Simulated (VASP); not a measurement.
# SrH4Pb (F-43m) in VASP: further runs

SrH4Pb is run at these levels: r2SCAN; tasks: single point.

All numbers are computed with VASP 6.6.1; they aren't measurements. Logs are shortened: lines on timing, memory, paths and dates and some standing lists are left out, and cuts for length are marked.

### 1 The cell of the first run

The structure is cubic, space group F-43m (No. 216). Conventional cell: a = 6.894 Å, b = 6.894 Å, c = 6.894 Å, α = 90.00°, β = 90.00°, γ = 90.00°. Within 3.8 Å of Sr (site symmetry -43m) lie 12 H at 2.86 Å and 4 Pb at 2.98 Å. H (site symmetry 3m) has 6 H at 2.42 to 2.45 Å and 3 Pb at 2.86 Å and 3 Sr at 2.86 Å within 3.2 Å. Pb (site symmetry -43m) has 12 H at 2.86 Å and 4 Sr at 2.98 Å within 3.8 Å.

### 2 Single point, r2SCAN

The input, POSCAR:

```
SrH4Pb
1.0
    0.0000000000      3.4467759290      3.4467759290
    3.4467759290      0.0000000000      3.4467759290
    3.4467759290      3.4467759290      0.0000000000
Sr H Pb
1 4 1
Direct
    0.2500000000      0.2500000000      0.2500000000
    0.6257700000      0.1226900000      0.6257700000
    0.6257700000      0.6257700000      0.1226900000
    0.6257700000      0.6257700000      0.6257700000
    0.1226900000      0.6257700000      0.6257700000
    0.0000000000      0.0000000000      0.0000000000
```

The input, INCAR.step1:

```
PREC = Accurate ; ENCUT = 520
ISMEAR = 0 ; SIGMA = 0.1
LREAL = False ; LASPH = True
NELM = 100 ; NBANDS = 23
GGA = PE ; ALGO = Normal
EDIFF = 1E-4 ; LWAVE = True
LCHARG = False
```

The input, INCAR.step2:

```
PREC = Accurate ; ENCUT = 520
EDIFF = 1E-6 ; ISMEAR = 0
SIGMA = 0.1 ; LREAL = False
LASPH = True ; NELM = 100
ALGO = Normal ; ISIF = 2
LWAVE = False ; LCHARG = True
METAGGA = R2SCAN ; LMIXTAU = True
LELF = True ; LVHAR = True
NBANDS = 23 ; ISTART = 1
```

The input, KPOINTS:

```
Automatic mesh
0
Gamma
  4 4 4
```

Potentials or basis: VASP PAW PBE potentials, release 64 (Sr_sv, H, Pb_d).

Command:

```
$ cat potpaw_PBE.64/Sr_sv/POTCAR potpaw_PBE.64/H/POTCAR potpaw_PBE.64/Pb_d/POTCAR > POTCAR
$ cp INCAR.step1 INCAR
$ mpirun -np 1 vasp_std > vasp.out
$ cp INCAR.step2 INCAR
$ mpirun -np 1 vasp_std > vasp.out
```

OUTCAR:

```text
PREC = Accurate
   ENCUT = 520
   EDIFF = 1E-6
   ISMEAR = 0
   LREAL = False
   LASPH = True
   NELM = 100
   ISIF = 2
   METAGGA = R2SCAN
   ISTART = 1

 ion  position               nearest neighbor table
   1  0.250  0.250  0.250-   2 2.86   5 2.86   3 2.86   5 2.86   2 2.86   3 2.86   4 2.86   4 2.86
                             4 2.86   2 2.86   3 2.86   5 2.86   6 2.98   6 2.98   6 2.98   6 2.98
   2  0.626  0.123  0.626-   1 2.86   1 2.86   1 2.86
   3  0.626  0.626  0.123-   1 2.86   1 2.86   1 2.86
   4  0.626  0.626  0.626-   1 2.86   1 2.86   1 2.86
   5  0.123  0.626  0.626-   1 2.86   1 2.86   1 2.86
   6  0.000  0.000  0.000-   1 2.98   1 2.98   1 2.98   1 2.98

  LATTYP: Found a face centered cubic cell.
 ALAT       =     6.8935518580

  Lattice vectors:

 A1 = (   0.0000000000,   3.4467759290,   3.4467759290)
 A2 = (   3.4467759290,   0.0000000000,   3.4467759290)
 A3 = (   3.4467759290,   3.4467759290,   0.0000000000)

Analysis of symmetry for initial positions (statically):
=====================================================================
 Subroutine PRICEL returns:
 Original cell was already a primitive cell.

 Routine SETGRP: Setting up the symmetry group for a
 face centered cubic supercell.

 Subroutine GETGRP returns: Found 24 space group operations
 (whereof 24 operations were pure point group operations)
 out of a pool of 48 trial point group operations.

The static configuration has the point symmetry T_d .

Analysis of symmetry for dynamics (positions and initial velocities):
=====================================================================
 Subroutine PRICEL returns:
 Original cell was already a primitive cell.

 Routine SETGRP: Setting up the symmetry group for a
 face centered cubic supercell.

 Subroutine GETGRP returns: Found 24 space group operations
 (whereof 24 operations were pure point group operations)
 out of a pool of 48 trial point group operations.

The dynamic configuration has the point symmetry T_d .

 Subroutine INISYM returns: Found 24 space group operations
 (whereof 24 operations are pure point group operations),
 and found     1 'primitive' translations

----------------------------------------------------------------------------------------

                                     Primitive cell

  volume of cell :      81.8972

  direct lattice vectors                    reciprocal lattice vectors
     0.000000000  3.446775929  3.446775929    -0.145063100  0.145063100  0.145063100
     3.446775929  0.000000000  3.446775929     0.145063100 -0.145063100  0.145063100
     3.446775929  3.446775929  0.000000000     0.145063100  0.145063100 -0.145063100

  length of vectors
     4.874477265  4.874477265  4.874477265     0.251256659  0.251256659  0.251256659

  position of ions in fractional coordinates (direct lattice)
     0.250000000  0.250000000  0.250000000
     0.625770000  0.122690000  0.625770000
     0.625770000  0.625770000  0.122690000
     0.625770000  0.625770000  0.625770000
     0.122690000  0.625770000  0.625770000
     0.000000000  0.000000000  0.000000000

  ion indices of the primitive-cell ions
   primitive index   ion index
                 1           1
                 2           2
                 3           3
                 4           4
                 5           5
                 6           6

----------------------------------------------------------------------------------------

 KPOINTS: Automatic mesh

Automatic generation of k-mesh.
 Grid dimensions read from file:
 generate k-points for:    4    4    4

 Generating k-lattice:

  Cartesian coordinates                     Fractional coordinates (reciprocal lattice)
    -0.036265775  0.036265775  0.036265775     0.250000000  0.000000000  0.000000000
     0.036265775 -0.036265775  0.036265775     0.000000000  0.250000000  0.000000000
     0.036265775  0.036265775 -0.036265775     0.000000000  0.000000000  0.250000000

  Length of vectors
     0.062814165  0.062814165  0.062814165

  Shift w.r.t. Gamma in fractional coordinates (k-lattice)
     0.000000000  0.000000000  0.000000000

 Subroutine IBZKPT returns following result:
 ===========================================

 Found      8 irreducible k-points:

 Following reciprocal coordinates:
            Coordinates               Weight
  0.000000  0.000000  0.000000      1.000000
  0.250000  0.000000  0.000000      8.000000
  0.500000  0.000000  0.000000      4.000000
  0.250000  0.250000  0.000000      6.000000
  0.500000  0.250000  0.000000     24.000000
 -0.250000  0.250000  0.000000     12.000000
  0.500000  0.500000  0.000000      3.000000
 -0.250000  0.500000  0.250000      6.000000
   k-points           NKPTS =      8   k-points in BZ     NKDIM =      8   number of bands    NBANDS=     23
   number of dos      NEDOS =    301   number of ions     NIONS =      6
   total plane-waves  NPLWV =  46656
   dimension x,y,z NGX =    36 NGY =   36 NGZ =   36
   dimension x,y,z NGXF=    72 NGYF=   72 NGZF=   72
   ions per type =               1   4   1
   NGX,Y,Z   is equivalent  to a cutoff of  12.28, 12.28, 12.28 a.u.
   NGXF,Y,Z  is equivalent  to a cutoff of  24.56, 24.56, 24.56 a.u.
 SYSTEM =  unknown system
   PREC   = accura    normal or accurate (medium, high low for compatibility)
   ISTART =      1    job   : 0-new  1-cont  2-samecut
   ICHARG =      0    charge: 1-file 2-atom 10-const
   ISPIN  =      1    spin polarized calculation?
   LNONCOLLINEAR =      F non collinear calculations
   LSORBIT =      F    spin-orbit coupling
   LASPH  =      T    aspherical Exc in radial PAW
   ENCUT  =  520.0 eV  38.22 Ry    6.18 a.u.   9.06  9.06  9.06*2*pi/ulx,y,z
   NELM   =    100;   NELMIN=  2; NELMDL=  0     # of ELM steps
   EDIFF  = 0.1E-05   stopping-criterion for ELM
   LREAL  =      F    real-space projection
   EDIFFG = 0.1E-04   stopping-criterion for IOM
   NSW    =      0    number of steps for IOM
   IBRION =     -1    ionic relax: 0-MD 1-quasi-New 2-CG
   NFREE  =      0    steps in history (QN), initial steepest desc. (CG)
   ISIF   =      2    stress and relaxation
   ISYM   =      2    0-nonsym 1-usesym 2-fastsym
   POTIM  = 0.5000    time-step for ionic-motion
   TEBEG  =    0.0;   TEEND  =   0.0 temperature during run
   PSTRESS=    0.0 pullay stress
   NELECT =      28.0000    total number of electrons
   NUPDOWN=      -1.0000    fix difference up-down
   EMIN   =  10.00;   EMAX   =-10.00  energy-range for DOS
   EFERMI =   0.00;   METHOD = LEGACY
   ISMEAR =     0;   SIGMA  =   0.10  broadening in eV -4-tet -1-fermi 0-gaus
   EFERMI_NEDOS =   21; number of points for ismear=-14 and -15
   IALGO  =     38    algorithm
   IMIX   =      4    mixing-type and parameters
     AMIX     =   0.40;   BMIX     =  1.00
     AMIX_MAG =   1.60;   BMIX_MAG =  1.00
  volume/ion in A,a.u.               =      13.65        92.11
  Fermi-wavevector in a.u.,A,eV,Ry     =   1.144734  2.163233 17.829281  1.310415
  Thomas-Fermi vector in A             =   2.281425
   LORBIT       =      0    0 simple, 1 ext, 2 COOP (PROOUT), +10 PAW based schemes
   METAGGA = R2SCAN    functional components
   LHFCALC =     F    Hartree Fock is set to
   AEXX    =    0.0000 exact exchange contribution
   IVDW    =     0    specifies the selected vdW correction
   LEPSILON=     F    determine dielectric tensor
   LRPA    =     F    only Hartree local field effects (RPA)
 non-spin polarized calculation
 Gauss-broadening in eV      SIGMA  =   0.10
  energy-cutoff  :      520.00
  volume of cell :       81.90
 maximum number of plane-waves:      2229
   NGX = 19   NGY = 19   NGZ = 19

 number of electron      27.9999999 magnetization

 Free energy of the ion-electron system (eV)
  ---------------------------------------------------
  ext. energy  EPLUGINS =         0.00000000
  ---------------------------------------------------
  free energy    TOTEN  =       -81.30627557 eV

  energy without entropy =      -81.30624250  energy(sigma->0) =      -81.30625904

 E-fermi :   3.2880     XC(G=0): -10.0403

 val. band max:        3.0473496708   @ k =  -0.2500   0.5000   0.2500
 cond. band min:       3.5417326961   @ k =  -0.2500   0.2500   0.0000
 fundamental gap:      0.4943830252
 Fermi energy:         3.2880017306

 k-point     1 :       0.0000    0.0000    0.0000
  band No.  band energies     occupation
      1     -33.4955      2.00000
      2     -15.5581      2.00000
      3     -15.5581      2.00000
      4     -15.5581      2.00000
      5     -14.9701      2.00000
      6     -14.9701      2.00000
[... 15 lines left out ...]
     22      11.7038      0.00000
     23      11.7038      0.00000

 k-point     2 :       0.2500    0.0000    0.0000
  band No.  band energies     occupation
      1     -33.4936      2.00000
      2     -15.5263      2.00000
      3     -15.5263      2.00000
      4     -15.4403      2.00000
      5     -14.9718      2.00000
      6     -14.9718      2.00000
[... 15 lines left out ...]
     22      10.0564      0.00000
     23      11.8679      0.00000

 k-point     3 :       0.5000    0.0000    0.0000
  band No.  band energies     occupation
      1     -33.4917      2.00000
      2     -15.4932      2.00000
      3     -15.4932      2.00000
      4     -15.1782      2.00000
      5     -14.9716      2.00000
      6     -14.9716      2.00000
[... 15 lines left out ...]
     22      10.4562      0.00000
     23      12.8729      0.00000

 k-point     4 :       0.2500    0.2500    0.0000
  band No.  band energies     occupation
      1     -33.4930      2.00000
      2     -15.4889      2.00000
      3     -15.4889      2.00000
      4     -15.4572      2.00000
      5     -14.9840      2.00000
      6     -14.9659      2.00000
[... 15 lines left out ...]
     22       9.3460      0.00000
     23      12.1019      0.00000

 k-point     5 :       0.5000    0.2500    0.0000
  band No.  band energies     occupation
      1     -33.4911      2.00000
      2     -15.4562      2.00000
      3     -15.4501      2.00000
      4     -15.2337      2.00000
      5     -14.9955      2.00000
      6     -14.9680      2.00000
[... 15 lines left out ...]
     22      10.6156      0.00000
     23      12.5650      0.00000

 k-point     6 :      -0.2500    0.2500    0.0000
  band No.  band energies     occupation
      1     -33.4917      2.00000
      2     -15.4906      2.00000
      3     -15.4637      2.00000
      4     -15.2897      2.00000
      5     -14.9758      2.00000
      6     -14.9739      2.00000
[... 15 lines left out ...]
     22      10.0426      0.00000
     23      12.5938      0.00000

 k-point     7 :       0.5000    0.5000    0.0000
  band No.  band energies     occupation
      1     -33.4905      2.00000
      2     -15.4014      2.00000
      3     -15.4014      2.00000
      4     -15.2773      2.00000
      5     -15.0298      2.00000
      6     -14.9616      2.00000
[... 15 lines left out ...]
     22      10.5057      0.00000
     23      12.8499      0.00000

 k-point     8 :      -0.2500    0.5000    0.2500
  band No.  band energies     occupation
      1     -33.4905      2.00000
      2     -15.4471      2.00000
      3     -15.4027      2.00000
      4     -15.1578      2.00000
      5     -15.0177      2.00000
      6     -14.9877      2.00000
[... 15 lines left out ...]
     22      11.0056      0.00000
     23      12.8121      0.00000

------------------------ aborting loop because EDIFF is reached ----------------------------------------

  FORCE on cell =-STRESS in cart. coord.  units (eV):
  Direction    XX          YY          ZZ          XY          YZ          ZX
  --------------------------------------------------------------------------------------
  -------------------------------------------------------------------------------------
  Total        0.2131926      0.2131926      0.2131926      0.0000000      0.0000000      0.0000000
  in kB        4.1707450      4.1707450      4.1707450      0.0000000      0.0000000      0.0000000
  external PRESSURE =       4.1707450 kB  Pullay stress =       0.0000000 kB

 VOLUME and BASIS-vectors are now :
 -----------------------------------------------------------------------------
  energy-cutoff  :      520.00
  volume of cell :       81.90
      direct lattice vectors                 reciprocal lattice vectors
     0.000000000  3.446775929  3.446775929    -0.145063100  0.145063100  0.145063100
     3.446775929  0.000000000  3.446775929     0.145063100 -0.145063100  0.145063100
     3.446775929  3.446775929  0.000000000     0.145063100  0.145063100 -0.145063100

 POSITION                                       TOTAL-FORCE (eV/Angst)
 -----------------------------------------------------------------------------------
      1.72339      1.72339      1.72339         0.000000      0.000000      0.000000
      2.57977      4.31378      2.57977         0.032953     -0.032953      0.032953
      2.57977      2.57977      4.31378         0.032953      0.032953     -0.032953
      4.31378      4.31378      4.31378        -0.032953     -0.032953     -0.032953
      4.31378      2.57977      2.57977        -0.032953      0.032953      0.032953
      0.00000      0.00000      0.00000         0.000000      0.000000      0.000000
 -----------------------------------------------------------------------------------
    total drift:                                0.000000      0.000000      0.000000

  FREE ENERGIE OF THE ION-ELECTRON SYSTEM (eV)
  ---------------------------------------------------
  free  energy   TOTEN  =       -81.3062755733 eV

  energy  without entropy=      -81.3062424980  energy(sigma->0) =      -81.30625904
```

It took 1.9 min on 1 thread of Oxide Virtual Turin-like, shared host; peak memory 0.19 GiB.

Results:

```
Free energy            : -81.3063 eV
Pressure               : 0.4 GPa
Largest force          : 0.057 eV/Å
Band gap on the k mesh : 0.49 eV (least direct gap 0.77 eV)
```

Forces on the atoms (eV/Å):
```
Sr   0.000  0.000  0.000
H    0.033 -0.033  0.033
H    0.033  0.033 -0.033
H   -0.033 -0.033 -0.033
H   -0.033  0.033  0.033
Pb   0.000  0.000  0.000
```

Levels at points of the mesh, in eV from the valence-band top:
```csv
k point,band 11,band 12,band 13,band 14,band 15,band 16,band 17,band 18
"(0.00, 0.00, 0.00)",-2.65,-1.14,-1.14,-1.14,1.02,1.02,1.02,3.84
"(0.50, 0.00, 0.00)",-5.10,-1.31,-1.31,-1.28,1.17,1.17,2.74,4.93
"(0.50, 0.50, 0.00)",-4.76,-3.17,-1.65,-1.65,2.20,2.93,2.93,4.68
```

Caveat: the PAW data sets were made with another functional, which shifts forces and pressure a little; spin-orbit coupling is left out, which moves the levels of the heavy elements.

### 3 Single point, r2SCAN

This run uses another cell than the first one, of 13.72 Å³/atom.

The input, POSCAR:

```
SrH4Pb
1.0
    0.0000000000      3.4529341457      3.4529341457
    3.4529341457      0.0000000000      3.4529341457
    3.4529341457      3.4529341457      0.0000000000
Sr H Pb
1 4 1
Direct
    0.2500000000      0.2500000000      0.2500000000
    0.6222806016      0.1331581951      0.6222806016
    0.6222806016      0.6222806016      0.1331581951
    0.6222806016      0.6222806016      0.6222806016
    0.1331581951      0.6222806016      0.6222806016
    0.0000000000      0.0000000000      0.0000000000
```

The input, INCAR.step1:

```
PREC     = Accurate       # precision mode
ENCUT    = 520            # plane-wave cutoff, eV
ISMEAR   = 0              # smearing method
SIGMA    = 0.02           # smearing width, eV
LREAL    = F              # projectors in reciprocal space
LASPH    = T              # aspherical terms in the spheres
NELM     = 80             # most SCF steps
NBANDS   = 23             # bands
GGA      = PE             # functional
ALGO     = Normal         # electronic algorithm
EDIFF    = 1E-4           # SCF threshold, eV
LWAVE    = T              # write WAVECAR
LCHARG   = F              # write CHGCAR
```

The input, INCAR.step2:

```
PREC     = Accurate       # precision mode
ENCUT    = 520            # plane-wave cutoff, eV
EDIFF    = 1E-6           # SCF threshold, eV
ISMEAR   = 0              # smearing method
SIGMA    = 0.02           # smearing width, eV
LREAL    = F              # projectors in reciprocal space
LASPH    = T              # aspherical terms in the spheres
NELM     = 80             # most SCF steps
ALGO     = Normal         # electronic algorithm
ISIF     = 2              # what is computed and relaxed
LWAVE    = F              # write WAVECAR
LCHARG   = F              # write CHGCAR
METAGGA  = R2SCAN         # meta-GGA
LMIXTAU  = T            
NBANDS   = 23             # bands
ISTART   = 1
```

The input, KPOINTS:

```
regular mesh
0
Gamma
  10 10 10
```

Potentials or basis: VASP PAW PBE potentials, release 64 (Sr_sv, H, Pb_d).

Command:

```
$ cat potpaw_PBE.64/Sr_sv/POTCAR potpaw_PBE.64/H/POTCAR potpaw_PBE.64/Pb_d/POTCAR > POTCAR
$ cp INCAR.step1 INCAR
$ mpirun -np 1 vasp_std > vasp.out
$ cp INCAR.step2 INCAR
$ mpirun -np 1 vasp_std > vasp.out
```

Run time: 8.1 min. Hardware: 1 thread of Oxide Virtual Turin-like, shared host; peak memory 0.25 GiB.

The run converged. Its results:

```
Free energy            : -81.2651 eV
Pressure               : 0.1 GPa
Band gap on the k mesh : 0.04 eV (least direct gap 0.27 eV)
```

Levels at points of the mesh, in eV from the valence-band top:
```
           k point  band 12  band 13  band 14  band 15  band 16  band 17
(0.00, 0.00, 0.00)    -1.12    -1.12    -1.12     1.14     1.14     1.14
(0.50, 0.00, 0.00)    -1.22    -1.22    -1.16     1.18     1.18     2.68
(0.50, 0.50, 0.00)    -3.27    -1.58    -1.58     2.31     2.95     2.95
```

Caveat: the PAW data sets were made with another functional, which shifts forces and pressure a little; spin-orbit coupling is left out, which moves the levels of the heavy elements.

[end of part 1 of 2]

The gap in the log of VASP goes by the Fermi energy; the results here count the filled bands.